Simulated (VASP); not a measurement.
# Ca: single point with HSE06

Ca:

```
CELL_PARAMETERS angstrom
3.52498 0.00000 0.00000
0.00000 3.52498 0.00000
0.00000 0.00000 3.52498
ATOMIC_POSITIONS crystal
Ca 0.00000 0.00000 0.00000
```

This isn't the form of Ca at room conditions, which is fcc.

| Item | Value |
| --- | --- |
| Program | VASP 6.6.1 |
| Task | single point |
| Functional | HSE06 |
| Potentials or basis | VASP PAW PBE potentials, release 64 (Ca_sv) |
| Cutoff | 400 eV |
| k mesh | 5 × 5 × 5 |
| Occupations | fermi-dirac, width 0.1 eV |
| Spin | no spin polarisation |
| Dipole correction | no |
| Grid for exact exchange (PRECFOCK) | Normal |
| Further INCAR settings | ALGO = Normal; EDIFF = 1e-06; NBANDS = 11 |
| Share of exact exchange | 0.25 |
| Screening parameter | 0.2079 1/Å |

```json
{
  "Pressure": "0.3 GPa",
  "Band gap on the k mesh": "zero (bands 5 and 6 overlap by 0.45 eV)"
}
```

Levels at points of the mesh, in eV from the Fermi level:
| k point | band 1 | band 2 | band 3 | band 4 | band 5 | band 6 | band 7 | band 8 | band 9 | band 10 |
| --- | --- | --- | --- | --- | --- | --- | --- | --- | --- | --- |
| (0.00, 0.00, 0.00) | -46.21 | -25.61 | -25.61 | -25.61 | -4.90 | 1.28 | 1.28 | 4.91 | 4.91 | 4.91 |

Run time: 4 min on 1 thread of Intel Xeon 8481C, on a shared host, peak memory 0.24 GiB.

Caveat: the PAW data sets were made with another functional, which shifts forces and pressure a little.
